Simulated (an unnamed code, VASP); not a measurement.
# One calculation of Cr, two programs

```
Cr
1.0
     1.14705   -2.46703    0.00000
     1.14705    2.46703    0.00000
     0.00000    0.00000    4.06431
Cr
2
Direct
  0.12947 0.87053 0.75000
  0.87053 0.12947 0.25000
```

Alike in both runs: task relaxation of cell and atoms; functional PBE; k mesh 20 × 20 × 10; occupations gaussian, width 0.1 eV; no spin polarisation.

|  | VASP | unnamed code |
| --- | --- | --- |
| version | VASP 6.6.1 | unnamed code |
| potentials or method | VASP PAW PBE potentials, release 64 (Cr_pv) | scalar-relativistic, plane waves, PAW |
| plane-wave cutoff (eV) | 600 | 420 |
| valence electrons in the cell | 24 | 28 |

```tsv
	VASP	unnamed code	unnamed code less VASP
gap on the k mesh at the Fermi level, each at its own relaxed structure (eV)	none	none	-
relaxed volume (Å³/atom)	11.81	11.83	+0.022
relaxed length of the cell vector where the two differ most in proportion (Å)	4.223	4.227	+0.0044
```

A gap of «none» marks a metal or a gap that the smearing closes. VASP's potentials hold 24 valence electrons a cell and the unnamed code's 28, so a difference there can come from the potentials and not from the codes.
